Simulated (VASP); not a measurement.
# Nb2B (Fm-3m) in VASP: single point with PBE

Aim: the single point of Nb2B with PBE.

Everything below comes from runs of VASP 6.6.1. Logs are shortened: lines on timing, memory, paths and dates and some standing lists are left out, and cuts for length are marked.

### 1 The cell of the first run

The structure is cubic, space group Fm-3m (No. 225). Conventional cell: a = 5.634 Å, b = 5.634 Å, c = 5.634 Å, α = 90.00°, β = 90.00°, γ = 90.00°. Within 3.2 Å of Nb (site symmetry -43m) lie 4 B at 2.44 Å and 6 Nb at 2.82 Å. Within 3.2 Å of B (site symmetry m-3m) lie 8 Nb at 2.44 Å.

The cell was generated, and may not be a known phase.

### 2 Single point, PBE, collinear spin

File INCAR:

```
PREC = Accurate
ENCUT = 500
EDIFF = 1E-6
ISMEAR = 0
SIGMA = 0.1
LREAL = False
LASPH = True
NELM = 200
ALGO = Normal
ISIF = 2
LWAVE = False
LCHARG = False
ISPIN = 2
MAGMOM = 1 1 0
LORBIT = 11
LMAXMIX = 4
GGA = PE
NBANDS = 26
GGA_COMPAT = False
```

File KPOINTS:

```
Automatic mesh
0
Gamma
  6 6 6
```

File POSCAR:

```
Nb2B
1.0
    0.0000000000      2.8170727857      2.8170727857
    2.8170727857      0.0000000000      2.8170727857
    2.8170727857      2.8170727857      0.0000000000
Nb B
2 1
Direct
    0.2500000000      0.2500000000      0.2500000000
    0.7500000000      0.7500000000      0.7500000000
    0.0000000000      0.0000000000      0.0000000000
```

Potentials or basis: VASP PAW PBE potentials, release 64 (Nb_sv, B).

Run with:

```sh
$ cat potpaw_PBE.64/Nb_sv/POTCAR potpaw_PBE.64/B/POTCAR > POTCAR
$ mpirun -np 1 vasp_std > vasp.out
```

OUTCAR:

```text
PREC = Accurate
   ENCUT = 500
   EDIFF = 1E-6
   ISMEAR = 0
   LREAL = False
   LASPH = True
   NELM = 200
   ISIF = 2
   ISPIN = 2
   LORBIT = 11
   GGA = PE

 ion  position               nearest neighbor table
   1  0.250  0.250  0.250-   3 2.44   3 2.44   3 2.44   3 2.44   2 2.82   2 2.82   2 2.82   2 2.82
                             2 2.82   2 2.82
   2  0.750  0.750  0.750-   3 2.44   3 2.44   3 2.44   3 2.44   1 2.82   1 2.82   1 2.82   1 2.82
                             1 2.82   1 2.82
   3  0.000  0.000  0.000-   2 2.44   2 2.44   2 2.44   1 2.44   1 2.44   1 2.44   2 2.44   1 2.44

  LATTYP: Found a face centered cubic cell.
 ALAT       =     5.6341455714

  Lattice vectors:

 A1 = (   0.0000000000,   2.8170727857,   2.8170727857)
 A2 = (   2.8170727857,   0.0000000000,   2.8170727857)
 A3 = (   2.8170727857,   2.8170727857,   0.0000000000)

Analysis of symmetry for initial positions (statically):
=====================================================================
 Subroutine PRICEL returns:
 Original cell was already a primitive cell.

 Routine SETGRP: Setting up the symmetry group for a
 face centered cubic supercell.

 Subroutine GETGRP returns: Found 48 space group operations
 (whereof 48 operations were pure point group operations)
 out of a pool of 48 trial point group operations.

The static configuration has the point symmetry O_h .

Analysis of symmetry for dynamics (positions and initial velocities):
=====================================================================
 Subroutine PRICEL returns:
 Original cell was already a primitive cell.

 Routine SETGRP: Setting up the symmetry group for a
 face centered cubic supercell.

 Subroutine GETGRP returns: Found 48 space group operations
 (whereof 48 operations were pure point group operations)
 out of a pool of 48 trial point group operations.

The dynamic configuration has the point symmetry O_h .

Analysis of structural, dynamic, and magnetic symmetry:
=====================================================================
 Subroutine PRICEL returns:
 Original cell was already a primitive cell.

 Routine SETGRP: Setting up the symmetry group for a
 face centered cubic supercell.

 Subroutine GETGRP returns: Found 48 space group operations
 (whereof 48 operations were pure point group operations)
 out of a pool of 48 trial point group operations.

The overall configuration has the point symmetry O_h .

 Subroutine INISYM returns: Found 48 space group operations
 (whereof 48 operations are pure point group operations),
 and found     1 'primitive' translations

----------------------------------------------------------------------------------------

                                     Primitive cell

  volume of cell :      44.7120

  direct lattice vectors                    reciprocal lattice vectors
     0.000000000  2.817072786  2.817072786    -0.177489202  0.177489202  0.177489202
     2.817072786  0.000000000  2.817072786     0.177489202 -0.177489202  0.177489202
     2.817072786  2.817072786  0.000000000     0.177489202  0.177489202 -0.177489202

  length of vectors
     3.983942540  3.983942540  3.983942540     0.307420315  0.307420315  0.307420315

  position of ions in fractional coordinates (direct lattice)
     0.250000000  0.250000000  0.250000000
     0.750000000  0.750000000  0.750000000
     0.000000000  0.000000000  0.000000000

  ion indices of the primitive-cell ions
   primitive index   ion index
                 1           1
                 2           2
                 3           3

----------------------------------------------------------------------------------------

 KPOINTS: Automatic mesh

Automatic generation of k-mesh.
 Grid dimensions read from file:
 generate k-points for:    6    6    6

 Generating k-lattice:

  Cartesian coordinates                     Fractional coordinates (reciprocal lattice)
    -0.029581534  0.029581534  0.029581534     0.166666667  0.000000000  0.000000000
     0.029581534 -0.029581534  0.029581534     0.000000000  0.166666667  0.000000000
     0.029581534  0.029581534 -0.029581534     0.000000000  0.000000000  0.166666667

  Length of vectors
     0.051236719  0.051236719  0.051236719

  Shift w.r.t. Gamma in fractional coordinates (k-lattice)
     0.000000000  0.000000000  0.000000000

 Subroutine IBZKPT returns following result:
 ===========================================

 Found     16 irreducible k-points:

 Following reciprocal coordinates:
            Coordinates               Weight
  0.000000  0.000000  0.000000      1.000000
  0.166667  0.000000  0.000000      8.000000
  0.333333  0.000000  0.000000      8.000000
  0.500000  0.000000  0.000000      4.000000
  0.166667  0.166667  0.000000      6.000000
  0.333333  0.166667  0.000000     24.000000
[... 8 lines left out ...]
 -0.333333  0.333333  0.166667     24.000000
 -0.333333  0.500000  0.166667     12.000000
   k-points           NKPTS =     16   k-points in BZ     NKDIM =     16   number of bands    NBANDS=     26
   number of dos      NEDOS =    301   number of ions     NIONS =      3
   total plane-waves  NPLWV =  27000
   dimension x,y,z NGX =    30 NGY =   30 NGZ =   30
   dimension x,y,z NGXF=    60 NGYF=   60 NGZF=   60
   ions per type =               2   1
   NGX,Y,Z   is equivalent  to a cutoff of  12.52, 12.52, 12.52 a.u.
   NGXF,Y,Z  is equivalent  to a cutoff of  25.04, 25.04, 25.04 a.u.
 SYSTEM =  unknown system
   PREC   = accura    normal or accurate (medium, high low for compatibility)
   ISTART =      0    job   : 0-new  1-cont  2-samecut
   ICHARG =      2    charge: 1-file 2-atom 10-const
   ISPIN  =      2    spin polarized calculation?
   LNONCOLLINEAR =      F non collinear calculations
   LSORBIT =      F    spin-orbit coupling
   LASPH  =      T    aspherical Exc in radial PAW
   ENCUT  =  500.0 eV  36.75 Ry    6.06 a.u.   7.26  7.26  7.26*2*pi/ulx,y,z
   NELM   =    200;   NELMIN=  2; NELMDL= -5     # of ELM steps
   EDIFF  = 0.1E-05   stopping-criterion for ELM
   LREAL  =      F    real-space projection
   EDIFFG = 0.1E-04   stopping-criterion for IOM
   NSW    =      0    number of steps for IOM
   IBRION =     -1    ionic relax: 0-MD 1-quasi-New 2-CG
   NFREE  =      0    steps in history (QN), initial steepest desc. (CG)
   ISIF   =      2    stress and relaxation
   ISYM   =      2    0-nonsym 1-usesym 2-fastsym
   POTIM  = 0.5000    time-step for ionic-motion
   TEBEG  =    0.0;   TEEND  =   0.0 temperature during run
   PSTRESS=    0.0 pullay stress
   NELECT =      29.0000    total number of electrons
   NUPDOWN=      -1.0000    fix difference up-down
   EMIN   =  10.00;   EMAX   =-10.00  energy-range for DOS
   EFERMI =   0.00;   METHOD = LEGACY
   ISMEAR =     0;   SIGMA  =   0.10  broadening in eV -4-tet -1-fermi 0-gaus
   EFERMI_NEDOS =   21; number of points for ismear=-14 and -15
   IALGO  =     38    algorithm
   IMIX   =      4    mixing-type and parameters
     AMIX     =   0.40;   BMIX     =  1.00
     AMIX_MAG =   1.60;   BMIX_MAG =  1.00
  volume/ion in A,a.u.               =      14.90       100.58
  Fermi-wavevector in a.u.,A,eV,Ry     =   1.417097  2.677924 27.322710  2.008163
  Thomas-Fermi vector in A             =   2.538362
   LORBIT       =     11    0 simple, 1 ext, 2 COOP (PROOUT), +10 PAW based schemes
   GGA     = PE    functional components
   LHFCALC =     F    Hartree Fock is set to
   AEXX    =    0.0000 exact exchange contribution
   IVDW    =     0    specifies the selected vdW correction
   LEPSILON=     F    determine dielectric tensor
   LRPA    =     F    only Hartree local field effects (RPA)
 spin polarized calculation
 Gauss-broadening in eV      SIGMA  =   0.10
  energy-cutoff  :      500.00
  volume of cell :       44.71
 maximum number of plane-waves:      1158
 NGX is ok and might be reduce to    30

 number of electron      28.9999997 magnetization      -0.0005306

 number of electron      28.9999997 magnetization       0.0000313

 Free energy of the ion-electron system (eV)
  ---------------------------------------------------
  ext. energy  EPLUGINS =         0.00000000
  ---------------------------------------------------
  free energy    TOTEN  =       -27.42962697 eV

  energy without entropy =      -27.41311622  energy(sigma->0) =      -27.42137159

 E-fermi :  10.2739     XC(G=0): -12.1497

 val. band max:       10.2407378057   @ k =   0.5000   0.3333   0.1667
 cond. band min:      10.2904672252   @ k =  -0.3333   0.1667   0.0000
 fundamental gap:      0.0497294195
 Fermi energy:        10.2738665724

 spin component 1

 k-point     1 :       0.0000    0.0000    0.0000
  band No.  band energies     occupation
      1     -44.6568      1.00000
      2     -44.2837      1.00000
      3     -20.9474      1.00000
      4     -20.9474      1.00000
      5     -20.9474      1.00000
      6     -20.1662      1.00000
[... 18 lines left out ...]
     25      19.9686      0.00000
     26      19.9686      0.00000
[... 411 lines left out ...]
      3     -21.2315      1.00000
      4     -21.1455      1.00000
      5     -20.8545      1.00000
      6     -20.3337      1.00000
[... 18 lines left out ...]
     25      21.8589      0.00000
     26      22.1062      0.00000
 Fermi energy:        10.2738665724

 spin component 2

 k-point     1 :       0.0000    0.0000    0.0000
  band No.  band energies     occupation
      1     -44.6568      1.00000
      2     -44.2837      1.00000
      3     -20.9474      1.00000
      4     -20.9474      1.00000
      5     -20.9474      1.00000
      6     -20.1662      1.00000
[... 18 lines left out ...]
     25      19.9688      0.00000
     26      19.9688      0.00000
[... 412 lines left out ...]
      4     -21.1455      1.00000
      5     -20.8546      1.00000
      6     -20.3337      1.00000
[... 18 lines left out ...]
     25      21.8589      0.00000
     26      22.1107      0.00000

------------------------ aborting loop because EDIFF is reached ----------------------------------------

  FORCE on cell =-STRESS in cart. coord.  units (eV):
  Direction    XX          YY          ZZ          XY          YZ          ZX
  --------------------------------------------------------------------------------------
  -------------------------------------------------------------------------------------
  Total       -0.0595590     -0.0595590     -0.0595590     -0.0000000     -0.0000000      0.0000000
  in kB       -2.1341931     -2.1341931     -2.1341931     -0.0000000     -0.0000000      0.0000000
  external PRESSURE =      -2.1341931 kB  Pullay stress =       0.0000000 kB

 VOLUME and BASIS-vectors are now :
 -----------------------------------------------------------------------------
  energy-cutoff  :      500.00
  volume of cell :       44.71
      direct lattice vectors                 reciprocal lattice vectors
     0.000000000  2.817072786  2.817072786    -0.177489202  0.177489202  0.177489202
     2.817072786  0.000000000  2.817072786     0.177489202 -0.177489202  0.177489202
     2.817072786  2.817072786  0.000000000     0.177489202  0.177489202 -0.177489202

 POSITION                                       TOTAL-FORCE (eV/Angst)
 -----------------------------------------------------------------------------------
      1.40854      1.40854      1.40854        -0.000000     -0.000000     -0.000000
      4.22561      4.22561      4.22561         0.000000      0.000000      0.000000
      0.00000      0.00000      0.00000        -0.000000     -0.000000      0.000000
 -----------------------------------------------------------------------------------
    total drift:                               -0.000000      0.000000      0.000000

  FREE ENERGIE OF THE ION-ELECTRON SYSTEM (eV)
  ---------------------------------------------------
  free  energy   TOTEN  =       -27.4296269720 eV

  energy  without entropy=      -27.4131162164  energy(sigma->0) =      -27.42137159

 total charge

# of ion       s       p       d       tot
------------------------------------------
    1        2.200   6.019   2.510  10.729
    2        2.200   6.019   2.510  10.729
    3        0.690   1.135   0.000   1.824
--------------------------------------------------
tot          5.089  13.173   5.021  23.283

 magnetization (x)

# of ion       s       p       d       tot
------------------------------------------
    1       -0.000   0.000   0.000   0.000
    2       -0.000   0.000   0.000   0.000
    3       -0.000  -0.000   0.000  -0.000
--------------------------------------------------
tot         -0.000   0.000   0.000   0.000
```

Run time: 95 s. Hardware: 1 thread of Intel Xeon 8259CL, shared host; peak memory 0.2 GiB.

What came out:

- Free energy: -27.4296 eV
- Pressure: -0.2 GPa
- Net moment: 0.00 μB per cell
- Valence electrons inside the program's atomic spheres: Nb 10.73; B 1.82
